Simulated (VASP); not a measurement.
# Cu (Fm-3m) in VASP: single point with PBE

Aim: the single point of Cu with PBE.

All numbers are computed with VASP 6.6.1; they aren't measurements. Logs are shortened: lines on timing, memory, paths and dates and some standing lists are left out, and cuts for length are marked.

## Step 1: The cell of the first run

The structure is cubic, space group Fm-3m (No. 225). The conventional cell has a = 3.582 Å, b = 3.582 Å, c = 3.582 Å, α = 90.00°, β = 90.00°, γ = 90.00°. Within 3.3 Å of Cu (site symmetry m-3m) lie 12 Cu at 2.53 Å.

## Step 2: Single point, PBE

INCAR

```
PREC     = Accurate       # precision mode
ENCUT    = 600            # plane-wave cutoff, eV
EDIFF    = 1E-6           # SCF threshold, eV
ISMEAR   = 0              # smearing method
SIGMA    = 0.1            # smearing width, eV
LREAL    = F              # projectors in reciprocal space
LASPH    = T              # aspherical terms in the spheres
NELM     = 120            # most SCF steps
ALGO     = Normal         # electronic algorithm
ISIF     = 2              # what is computed and relaxed
LWAVE    = F              # write WAVECAR
LCHARG   = F              # write CHGCAR
GGA      = PE             # functional
NBANDS   = 12             # bands
GGA_COMPAT= F
```

KPOINTS

```
Automatic mesh
0
Gamma
  8 8 8
```

POSCAR

```
Cu
1.0
    0.0000000000      1.7909550000      1.7909550000
    1.7909550000      0.0000000000      1.7909550000
    1.7909550000      1.7909550000      0.0000000000
Cu
1
Direct
    0.0000000000      0.0000000000      0.0000000000
```

Potentials or basis: VASP PAW PBE potentials, release 64 (Cu).

Started as:

```
> cat potpaw_PBE.64/Cu/POTCAR > POTCAR
> mpirun -np 1 vasp_std > vasp.out
```

OUTCAR:

```text
PREC = Accurate
   ENCUT = 600
   EDIFF = 1E-6
   ISMEAR = 0
   LREAL = F
   LASPH = T
   NELM = 120
   ISIF = 2
   GGA = PE

 ion  position               nearest neighbor table
   1  0.000  0.000  0.000-

  LATTYP: Found a face centered cubic cell.
 ALAT       =     3.5819100000

  Lattice vectors:

 A1 = (   0.0000000000,   1.7909550000,   1.7909550000)
 A2 = (   1.7909550000,   0.0000000000,   1.7909550000)
 A3 = (   1.7909550000,   1.7909550000,   0.0000000000)

Analysis of symmetry for initial positions (statically):
=====================================================================
 Subroutine PRICEL returns:
 Original cell was already a primitive cell.

 Routine SETGRP: Setting up the symmetry group for a
 face centered cubic supercell.

 Subroutine GETGRP returns: Found 48 space group operations
 (whereof 48 operations were pure point group operations)
 out of a pool of 48 trial point group operations.

The static configuration has the point symmetry O_h .

Analysis of symmetry for dynamics (positions and initial velocities):
=====================================================================
 Subroutine PRICEL returns:
 Original cell was already a primitive cell.

 Routine SETGRP: Setting up the symmetry group for a
 face centered cubic supercell.

 Subroutine GETGRP returns: Found 48 space group operations
 (whereof 48 operations were pure point group operations)
 out of a pool of 48 trial point group operations.

The dynamic configuration has the point symmetry O_h .

 Subroutine INISYM returns: Found 48 space group operations
 (whereof 48 operations are pure point group operations),
 and found     1 'primitive' translations

----------------------------------------------------------------------------------------

                                     Primitive cell

  volume of cell :      11.4890

  direct lattice vectors                    reciprocal lattice vectors
     0.000000000  1.790955000  1.790955000    -0.279180661  0.279180661  0.279180661
     1.790955000  0.000000000  1.790955000     0.279180661 -0.279180661  0.279180661
     1.790955000  1.790955000  0.000000000     0.279180661  0.279180661 -0.279180661

  length of vectors
     2.532792851  2.532792851  2.532792851     0.483555089  0.483555089  0.483555089

  position of ions in fractional coordinates (direct lattice)
     0.000000000  0.000000000  0.000000000

  ion indices of the primitive-cell ions
   primitive index   ion index
                 1           1

----------------------------------------------------------------------------------------

 KPOINTS: Automatic mesh

Automatic generation of k-mesh.
 Grid dimensions read from file:
 generate k-points for:    8    8    8

 Generating k-lattice:

  Cartesian coordinates                     Fractional coordinates (reciprocal lattice)
    -0.034897583  0.034897583  0.034897583     0.125000000  0.000000000  0.000000000
     0.034897583 -0.034897583  0.034897583     0.000000000  0.125000000  0.000000000
     0.034897583  0.034897583 -0.034897583     0.000000000  0.000000000  0.125000000

  Length of vectors
     0.060444386  0.060444386  0.060444386

  Shift w.r.t. Gamma in fractional coordinates (k-lattice)
     0.000000000  0.000000000  0.000000000

 Subroutine IBZKPT returns following result:
 ===========================================

 Found     29 irreducible k-points:

 Following reciprocal coordinates:
            Coordinates               Weight
  0.000000  0.000000  0.000000      1.000000
  0.125000  0.000000  0.000000      8.000000
  0.250000  0.000000  0.000000      8.000000
  0.375000  0.000000  0.000000      8.000000
  0.500000  0.000000  0.000000      4.000000
  0.125000  0.125000  0.000000      6.000000
[... 16 lines left out ...]
  0.500000  0.250000  0.125000     48.000000
 -0.375000  0.250000  0.125000     24.000000
 [... further k-points ...]
   k-points           NKPTS =     29   k-points in BZ     NKDIM =     29   number of bands    NBANDS=     12
   number of dos      NEDOS =    301   number of ions     NIONS =      1
   total plane-waves  NPLWV =   8000
   dimension x,y,z NGX =    20 NGY =   20 NGZ =   20
   dimension x,y,z NGXF=    40 NGYF=   40 NGZF=   40
   ions per type =               1
   NGX,Y,Z   is equivalent  to a cutoff of  13.13, 13.13, 13.13 a.u.
   NGXF,Y,Z  is equivalent  to a cutoff of  26.25, 26.25, 26.25 a.u.
 SYSTEM =  unknown system
   PREC   = accura    normal or accurate (medium, high low for compatibility)
   ISTART =      0    job   : 0-new  1-cont  2-samecut
   ICHARG =      2    charge: 1-file 2-atom 10-const
   ISPIN  =      1    spin polarized calculation?
   LNONCOLLINEAR =      F non collinear calculations
   LSORBIT =      F    spin-orbit coupling
   LASPH  =      T    aspherical Exc in radial PAW
   ENCUT  =  600.0 eV  44.10 Ry    6.64 a.u.   5.06  5.06  5.06*2*pi/ulx,y,z
   NELM   =    120;   NELMIN=  2; NELMDL= -5     # of ELM steps
   EDIFF  = 0.1E-05   stopping-criterion for ELM
   LREAL  =      F    real-space projection
   EDIFFG = 0.1E-04   stopping-criterion for IOM
   NSW    =      0    number of steps for IOM
   IBRION =     -1    ionic relax: 0-MD 1-quasi-New 2-CG
   NFREE  =      0    steps in history (QN), initial steepest desc. (CG)
   ISIF   =      2    stress and relaxation
   ISYM   =      2    0-nonsym 1-usesym 2-fastsym
   POTIM  = 0.5000    time-step for ionic-motion
   TEBEG  =    0.0;   TEEND  =   0.0 temperature during run
   PSTRESS=    0.0 pullay stress
   NELECT =      11.0000    total number of electrons
   NUPDOWN=      -1.0000    fix difference up-down
   EMIN   =  10.00;   EMAX   =-10.00  energy-range for DOS
   EFERMI =   0.00;   METHOD = LEGACY
   ISMEAR =     0;   SIGMA  =   0.10  broadening in eV -4-tet -1-fermi 0-gaus
   EFERMI_NEDOS =   21; number of points for ismear=-14 and -15
   IALGO  =     38    algorithm
   IMIX   =      4    mixing-type and parameters
     AMIX     =   0.40;   BMIX     =  1.00
     AMIX_MAG =   1.60;   BMIX_MAG =  1.00
  volume/ion in A,a.u.               =      11.49        77.53
  Fermi-wavevector in a.u.,A,eV,Ry     =   1.613533  3.049134 35.422593  2.603487
  Thomas-Fermi vector in A             =   2.708587
   LORBIT       =      0    0 simple, 1 ext, 2 COOP (PROOUT), +10 PAW based schemes
   GGA     = PE    functional components
   LHFCALC =     F    Hartree Fock is set to
   AEXX    =    0.0000 exact exchange contribution
   IVDW    =     0    specifies the selected vdW correction
   LEPSILON=     F    determine dielectric tensor
   LRPA    =     F    only Hartree local field effects (RPA)
 non-spin polarized calculation
 Gauss-broadening in eV      SIGMA  =   0.10
  energy-cutoff  :      600.00
  volume of cell :       11.49
 maximum number of plane-waves:       392
   NGX = 11   NGY = 11   NGZ = 11

 number of electron      11.0000011 magnetization

 Free energy of the ion-electron system (eV)
  ---------------------------------------------------
  ext. energy  EPLUGINS =         0.00000000
  ---------------------------------------------------
  free energy    TOTEN  =        -3.68542750 eV

  energy without entropy =       -3.68222556  energy(sigma->0) =       -3.68382653

 E-fermi :   7.8763     XC(G=0): -12.8855

 val. band max:        7.8026801024   @ k =   0.5000   0.2500   0.1250
 cond. band min:       8.0523453337   @ k =   0.5000   0.1250   0.0000
 fundamental gap:      0.2496652313
 Fermi energy:         7.8763010562

 k-point     1 :       0.0000    0.0000    0.0000
  band No.  band energies     occupation
      1      -1.6300      2.00000
      2       4.8318      2.00000
      3       4.8318      2.00000
      4       4.8318      2.00000
      5       5.6907      2.00000
      6       5.6907      2.00000
      7      30.7476      0.00000
      8      33.6085      0.00000
      9      33.6085      0.00000
     10      33.6085      0.00000
     11      36.1284      0.00000
     12      36.1284      0.00000

 k-point     2 :       0.1250    0.0000    0.0000
  band No.  band energies     occupation
      1      -1.0557      2.00000
      2       4.7165      2.00000
      3       4.9291      2.00000
      4       4.9291      2.00000
      5       5.6601      2.00000
      6       5.6601      2.00000
      7      27.0477      0.00000
      8      31.4403      0.00000
      9      32.4010      0.00000
     10      32.4010      0.00000
     11      37.9766      0.00000
     12      38.0190      0.00000

 k-point     3 :       0.2500    0.0000    0.0000
  band No.  band energies     occupation
      1       0.5309      2.00000
      2       4.5643      2.00000
      3       4.9939      2.00000
      4       4.9939      2.00000
      5       5.7764      2.00000
      6       5.7764      2.00000
      7      20.6161      0.00000
      8      30.6580      0.00000
      9      31.1819      0.00000
     10      31.1819      0.00000
     11      36.8878      0.00000
     12      36.8878      0.00000
[... 286 lines left out ...]
 k-point    23 :       0.5000    0.2500    0.1250
  band No.  band energies     occupation
      1       3.1789      2.00000
      2       4.2164      2.00000
      3       4.5441      2.00000
      4       5.4012      2.00000
      5       6.0419      2.00000
      6       7.8027      1.70220
      7      16.1032      0.00000
      8      21.6418      0.00000
      9      24.6103      0.00000
     10      32.2023      0.00000
     11      35.7926      0.00000
     12      39.6881      0.00000

 k-point    24 :      -0.3750    0.2500    0.1250
  band No.  band energies     occupation
      1       3.4940      2.00000
      2       4.2060      2.00000
      3       4.7557      2.00000
      4       5.2949      2.00000
      5       6.2259      2.00000
      6      10.0664      0.00000
      7      12.3301      0.00000
      8      22.3350      0.00000
      9      22.8209      0.00000
     10      31.8941      0.00000
     11      35.6799      0.00000
     12      43.1970      0.00000

 [... further k-points ...]
[... 5 lines left out ...]
  --------------------------------------------------------------------------------------
  -------------------------------------------------------------------------------------
  Total        0.5528145      0.5528145      0.5528145     -0.0000000      0.0000000     -0.0000000
  in kB       77.0914155     77.0914155     77.0914155     -0.0000000      0.0000000     -0.0000000
  external PRESSURE =      77.0914155 kB  Pullay stress =       0.0000000 kB

 VOLUME and BASIS-vectors are now :
 -----------------------------------------------------------------------------
  energy-cutoff  :      600.00
  volume of cell :       11.49
      direct lattice vectors                 reciprocal lattice vectors
     0.000000000  1.790955000  1.790955000    -0.279180661  0.279180661  0.279180661
     1.790955000  0.000000000  1.790955000     0.279180661 -0.279180661  0.279180661
     1.790955000  1.790955000  0.000000000     0.279180661  0.279180661 -0.279180661

 POSITION                                       TOTAL-FORCE (eV/Angst)
 -----------------------------------------------------------------------------------
      0.00000      0.00000      0.00000         0.000000     -0.000000      0.000000
 -----------------------------------------------------------------------------------
    total drift:                                0.000000      0.000000      0.000000

  FREE ENERGIE OF THE ION-ELECTRON SYSTEM (eV)
  ---------------------------------------------------
  free  energy   TOTEN  =        -3.6854275043 eV

  energy  without entropy=       -3.6822255564  energy(sigma->0) =       -3.68382653
```

It took 5.1 s on 1 thread of Intel Xeon 8481C, shared host; peak memory 0.12 GiB.

Results:

```yaml
Free_energy: -3.6854 eV
Pressure: 7.7 GPa
Band_gap_on_the_k_mesh: zero (an odd number of electrons rules out a gap without spin polarisation)
```

Caveat: the k points lie up to 0.38 Å⁻¹ apart, too coarse for converged energies and pressures of a metal.

The gap in the log of VASP goes by the Fermi energy; the results here count the filled bands.